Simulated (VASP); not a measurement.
A run of VASP 6.6.1 is set up as follows.

The input INCAR:

```
PREC = Accurate ; ENCUT = 520
EDIFF = 1E-6 ; ISMEAR = -1
SIGMA = 0.02 ; LREAL = False
LASPH = True ; NELM = 150
ALGO = Normal ; ISIF = 2
LWAVE = False ; LCHARG = False
LNONCOLLINEAR = True ; MAGMOM = 0 0 0 0 0 0 0 0 0
LORBIT = 11 ; LSORBIT = True
GGA_COMPAT = False ; LORBMOM = True
LMAXMIX = 4 ; LDIPOL = True
IDIPOL = 3 ; DIPOL = 0.5 0.5 0.302
GGA = PE ; NBANDS = 35
```

File KPOINTS:

```
regular mesh
0
Gamma
  12 12 1
```

POSCAR

```
PdSeO
1.0
    3.1712542349      0.0000000000      0.0000000000
   -1.5856271174      2.7463867293      0.0000000000
    0.0000000000      0.0000000000     29.7664869208
Pd O Se
1 1 1
Direct
    0.3333333333      0.6666666667      0.3100878569
    0.6666666667      0.3333333333      0.3463461745
    0.6666666667      0.3333333333      0.2506263171
```

Potentials or basis: VASP PAW PBE potentials, release 64 (Pd, O, Se).

Command:

```bash
$ cat potpaw_PBE.64/Pd/POTCAR potpaw_PBE.64/O/POTCAR potpaw_PBE.64/Se/POTCAR > POTCAR
$ mpirun -np 1 vasp_ncl > vasp.out
```

Task: What does it give for the largest force?

Result: 0.402 eV/Å.

Task: Predict the net moment.

Result: 0.00 μB per cell.

Forces in eV/Å, atoms in the order of the input:
```
Pd   0.000  0.000  0.206
O    0.000  0.000  0.196
Se   0.000  0.000 -0.402
```

Cost: the PBE single point with spin-orbit coupling behind this (3 atoms in its input) needed 21 min on one MPI rank of Intel Xeon (Emerald Rapids). The host was shared with other jobs, which can slow a run.
